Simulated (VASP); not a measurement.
# Ti14AsN16 (a cell with a defect) in VASP: single point with PBE

Aim: the single point of Ti14AsN16 (a cell with a defect) with PBE.

All numbers are computed with VASP 6.6.1; they aren't measurements. Logs are shortened: lines on timing, memory, paths and dates and some standing lists are left out, and cuts for length are marked.

## 1. The cell of the first run

The cell holds a defect, 31 atoms: a = 7.355 Å, b = 7.355 Å, c = 7.355 Å, α = 109.47°, β = 109.47°, γ = 109.47°.

## 2. Single point, PBE

Contents of INCAR:

```
ALGO     = Normal         # electronic algorithm
EDIFF    = 1E-6           # SCF threshold, eV
ENCUT    = 520            # plane-wave cutoff, eV
GGA      = PE             # functional
GGA_COMPAT= F            
ISIF     = 2              # what is computed and relaxed
ISMEAR   = 1              # smearing method
LASPH    = T              # aspherical terms in the spheres
LCHARG   = T              # write CHGCAR
LELF     = T              # ELF
LREAL    = Auto         
LVHAR    = T            
LWAVE    = F              # write WAVECAR
NBANDS   = 148            # bands
NELM     = 120            # most SCF steps
PREC     = Accurate       # precision mode
SIGMA    = 0.1            # smearing width, eV
```

Contents of KPOINTS:

```
k-points
0
Gamma
  3 3 3
```

Contents of POSCAR:

```
Ti14AsN16
1.0
   -4.2465873500      4.2465873500      4.2465873500
    4.2465873500     -4.2465873500      4.2465873500
    4.2465873500      4.2465873500     -4.2465873500
As Ti N
1 14 16
Direct
    0.0233565496      0.0472224393      0.0234341642
   -0.0049033385      0.2573419571      0.7457651847
    0.0072343844      0.5029831433      0.4953486219
   -0.0000451627      0.7376884841      0.2445132132
    0.2507191070     -0.0011136506      0.7478387830
    0.2616505433      0.2573220488      0.5113222815
    0.2444738960      0.7376877471      0.0001602928
    0.4934137696     -0.0125702386      0.4935997786
    0.5111922919      0.2572671719      0.2617104829
    0.4952070891      0.5029313642      0.0072868968
    0.4927478504      0.7378090436      0.7374284342
    0.7476507658     -0.0011369314      0.2507376238
    0.7455808920      0.2573079517     -0.0047892527
    0.7472185205      0.4950072143      0.7473603906
    0.7371020657      0.7377211633      0.4928065586
   -0.0019479853     -0.0033872871      0.4981710298
   -0.0084157601      0.2413678560      0.2494242020
   -0.0047771696      0.4983366592     -0.0046691422
   -0.0003666983      0.7437129808      0.7436108537
    0.2494531008     -0.0017041791      0.2495773278
    0.2492232741      0.2413005293     -0.0083890924
    0.2484744839      0.4975412195      0.7486012288
    0.2498165598      0.7531642814      0.5028891565
    0.4980482746     -0.0033648246     -0.0018100730
    0.4979964722      0.2481095447      0.7496705400
    0.5025767225      0.4983552599      0.5027030521
    0.5028048014      0.7531839838      0.2500005066
    0.7482944024     -0.0017614245      0.7483970570
    0.7495859335      0.2481410549      0.4981283846
    0.7485341294      0.4975956445      0.2486639312
    0.7435685360      0.7437634890     -0.0002102035
```

Potentials or basis: VASP PAW PBE potentials, release 64 (As, Ti_sv, N).

Started as:

```bash
$ cat potpaw_PBE.64/As/POTCAR potpaw_PBE.64/Ti_sv/POTCAR potpaw_PBE.64/N/POTCAR > POTCAR
$ mpirun -np 1 vasp_std > vasp.out
```

OUTCAR:

```text
EDIFF = 1E-6
   ENCUT = 520
   GGA = PE
   ISIF = 2
   ISMEAR = 1
   LASPH = T
   LREAL = Auto
   NELM = 120
   PREC = Accurate

 ion  position               nearest neighbor table
   1  0.023  0.047  0.023-  21 1.94  17 1.94  28 2.15  20 2.15
   2  0.995  0.257  0.746-  29 2.06  18 2.08  22 2.09  28 2.16  16 2.17  21 2.19   7 2.89  14 2.92

   3  0.007  0.503  0.495-  23 2.06  17 2.09  19 2.11  22 2.12  30 2.12  29 2.19  11 2.92   4 2.92

   4  1.000  0.738  0.245-  18 2.06  23 2.10  30 2.11  20 2.15  31 2.16  16 2.19  13 2.89   3 2.92
[... 22 lines left out ...]
  18  0.995  0.498  0.995-   7 2.06   4 2.06   2 2.08  13 2.08  14 2.09
  19  1.000  0.744  0.744-   3 2.11   5 2.13  14 2.14  15 2.16   7 2.16
  20  0.249  0.998  0.250-   8 2.12   4 2.15   7 2.15   1 2.15   6 2.16   9 2.16
  21  0.249  0.241  0.992-   1 1.94   5 2.07  10 2.09   2 2.19   9 2.19
  22  0.248  0.498  0.749-   6 2.09   2 2.09  11 2.11   7 2.11   3 2.12  10 2.12
  23  0.250  0.753  0.503-   3 2.06   8 2.07   5 2.08   4 2.10  11 2.10
  24  0.498  0.997  0.998-  12 2.12   5 2.12   9 2.17  13 2.17  11 2.18   7 2.19
  25  0.498  0.248  0.750-   6 2.06  13 2.06   5 2.10  14 2.12   8 2.18  10 2.19
  26  0.503  0.498  0.503-  15 2.06  11 2.06   6 2.08   9 2.08  14 2.09
  27  0.503  0.753  0.250-  10 2.06   8 2.07  12 2.08  15 2.09   7 2.09
  28  0.748  0.998  0.748-   8 2.12  15 2.15  11 2.15   1 2.15   2 2.16  13 2.16
  29  0.750  0.248  0.498-   9 2.06   2 2.06  12 2.10  14 2.12   8 2.18   3 2.19
  30  0.749  0.498  0.249-   9 2.09  13 2.09   4 2.11  15 2.11   3 2.12  10 2.12
  31  0.744  0.744  1.000-  10 2.11  12 2.13  14 2.14   4 2.16  11 2.16

  LATTYP: Found a body centered cubic cell.
 ALAT       =     8.4931747000

  Lattice vectors:

 A1 = (  -4.2465873500,   4.2465873500,   4.2465873500)
 A2 = (   4.2465873500,  -4.2465873500,   4.2465873500)
 A3 = (   4.2465873500,   4.2465873500,  -4.2465873500)

Analysis of symmetry for initial positions (statically):
=====================================================================
 Subroutine PRICEL returns:
 Original cell was already a primitive cell.

 Routine SETGRP: Setting up the symmetry group for a
 body centered cubic supercell.

 Subroutine GETGRP returns: Found  1 space group operations
 (whereof  1 operations were pure point group operations)
 out of a pool of 48 trial point group operations.

The static configuration has the point symmetry C_1 .

Analysis of symmetry for dynamics (positions and initial velocities):
=====================================================================
 Subroutine PRICEL returns:
 Original cell was already a primitive cell.

 Routine SETGRP: Setting up the symmetry group for a
 body centered cubic supercell.

 Subroutine GETGRP returns: Found  1 space group operations
[... 160 lines left out ...]
   PSTRESS=    0.0 pullay stress
   NELECT =     253.0000    total number of electrons
   NUPDOWN=      -1.0000    fix difference up-down
   EMIN   =  10.00;   EMAX   =-10.00  energy-range for DOS
   EFERMI =   0.00;   METHOD = LEGACY
   ISMEAR =     1;   SIGMA  =   0.10  broadening in eV -4-tet -1-fermi 0-gaus
   EFERMI_NEDOS =   21; number of points for ismear=-14 and -15
   IALGO  =     38    algorithm
   IMIX   =      4    mixing-type and parameters
     AMIX     =   0.40;   BMIX     =  1.00
     AMIX_MAG =   1.60;   BMIX_MAG =  1.00
  volume/ion in A,a.u.               =       9.88        66.68
  Fermi-wavevector in a.u.,A,eV,Ry     =   1.535990  2.902599 32.099737  2.359264
  Thomas-Fermi vector in A             =   2.642701
   LORBIT       =      0    0 simple, 1 ext, 2 COOP (PROOUT), +10 PAW based schemes
   GGA     = PE    functional components
   LHFCALC =     F    Hartree Fock is set to
   AEXX    =    0.0000 exact exchange contribution
   IVDW    =     0    specifies the selected vdW correction
   LEPSILON=     F    determine dielectric tensor
   LRPA    =     F    only Hartree local field effects (RPA)
 non-spin polarized calculation
 Methfessel and Paxton  Order N= 1 SIGMA  =   0.10
  energy-cutoff  :      520.00
  volume of cell :      306.32
 maximum number of plane-waves:      8250
   NGX = 27   NGY = 27   NGZ = 27

 number of electron     253.0000006 magnetization

 Free energy of the ion-electron system (eV)
  ---------------------------------------------------
  ext. energy  EPLUGINS =         0.00000000
  ---------------------------------------------------
  free energy    TOTEN  =      -293.43918532 eV

  energy without entropy =     -293.43779690  energy(sigma->0) =     -293.43872252

 E-fermi :  10.4677     XC(G=0): -12.6743

 val. band max:       10.4649306177   @ k =   0.3333  -0.3333   0.0000
 cond. band min:      10.4697851638   @ k =  -0.3333   0.3333   0.3333
 fundamental gap:      0.0048545460
 Fermi energy:        10.4677378401

 k-point     1 :       0.0000    0.0000    0.0000
  band No.  band energies     occupation
      1     -47.3810      2.00000
      2     -47.3380      2.00000
      3     -47.3237      2.00000
      4     -47.3174      2.00000
      5     -47.2923      2.00000
      6     -47.2915      2.00000
[... 1963 lines left out ...]
    137      11.7025     -0.00000
    138      11.7825     -0.00000
 [bands above 138 left out]

------------------------ aborting loop because EDIFF is reached ----------------------------------------

  FORCE on cell =-STRESS in cart. coord.  units (eV):
  Direction    XX          YY          ZZ          XY          YZ          ZX
  --------------------------------------------------------------------------------------
  -------------------------------------------------------------------------------------
  Total        2.7086124      3.0226821      2.7197484     -0.0075878      0.0049457      1.0536417
  in kB       14.1669798     15.8096727     14.2252246     -0.0396868      0.0258680      5.5109104
  external PRESSURE =      14.7339590 kB  Pullay stress =       0.0000000 kB

 VOLUME and BASIS-vectors are now :
 -----------------------------------------------------------------------------
  energy-cutoff  :      520.00
  volume of cell :      306.32
      direct lattice vectors                 reciprocal lattice vectors
    -4.246587350  4.246587350  4.246587350     0.000000000  0.117741603  0.117741603
     4.246587350 -4.246587350  4.246587350     0.117741603  0.000000000  0.117741603
     4.246587350  4.246587350 -4.246587350     0.117741603  0.117741603  0.000000000

 POSITION                                       TOTAL-FORCE (eV/Angst)
 -----------------------------------------------------------------------------------
      0.20086     -0.00183      0.20020        -0.074261      0.001811     -0.079046
      0.03402      6.29990      2.15163        -0.011914      0.004189      0.005008
      4.20878     -0.00170      0.06314         0.001498     -0.002344     -0.003021
     -0.07539      2.15208      6.34071         0.013290      0.006820      0.002121
      6.35292     -0.00139      2.13080         0.002236     -0.000653     -0.016653
      2.15299      2.18976      0.03249        -0.004285     -0.005547     -0.004908
[... 23 lines left out ...]
     -0.00966      2.12161      4.23583        -0.003295     -0.002058     -0.002614
      4.24652      4.24487      2.07039        -0.004820     -0.001084      0.019461
 -----------------------------------------------------------------------------------
    total drift:                               -0.001047      0.015563      0.008587

  FREE ENERGIE OF THE ION-ELECTRON SYSTEM (eV)
  ---------------------------------------------------
  free  energy   TOTEN  =      -293.4391853245 eV

  energy  without entropy=     -293.4377968990  energy(sigma->0) =     -293.43872252
```

Wall time 48 min (1 thread of Intel Xeon 8259CL, shared host); peak memory 0.65 GiB.

What came out:

```yaml
Free_energy: -293.4392 eV
Pressure: 1.5 GPa
Largest_force: 0.108 eV/Å
Band_gap_on_the_k_mesh: zero (an odd number of electrons rules out a gap without spin polarisation)
```

Forces on the atoms (eV/Å):
```
As  -0.074  0.002 -0.079
Ti  -0.012  0.004  0.005
Ti   0.001 -0.002 -0.003
Ti   0.013  0.007  0.002
Ti   0.002 -0.001 -0.017
Ti  -0.004 -0.006 -0.005
Ti   0.000  0.001  0.014
Ti  -0.003  0.001  0.000
Ti  -0.001 -0.003  0.000
Ti  -0.005  0.000 -0.001
Ti   0.001 -0.005  0.004
Ti  -0.013  0.006  0.004
Ti   0.003  0.008 -0.006
Ti   0.022 -0.006  0.017
Ti   0.001 -0.001  0.011
N    0.002 -0.003  0.000
N    0.055 -0.002  0.003
N   -0.001  0.016 -0.002
N    0.022  0.002 -0.006
N    0.003 -0.005  0.004
N    0.008  0.001  0.059
N    0.002  0.002 -0.002
N   -0.017  0.001  0.001
N   -0.001 -0.001 -0.001
N    0.001  0.000 -0.004
N   -0.001 -0.014 -0.002
N   -0.001 -0.003 -0.018
N    0.008  0.004  0.005
N   -0.004  0.000 -0.003
N   -0.003 -0.002 -0.003
N   -0.005 -0.001  0.019
```

Caveat: an odd number of electrons without spin polarisation forces a metal; a magnetic or distorted state may lie lower.
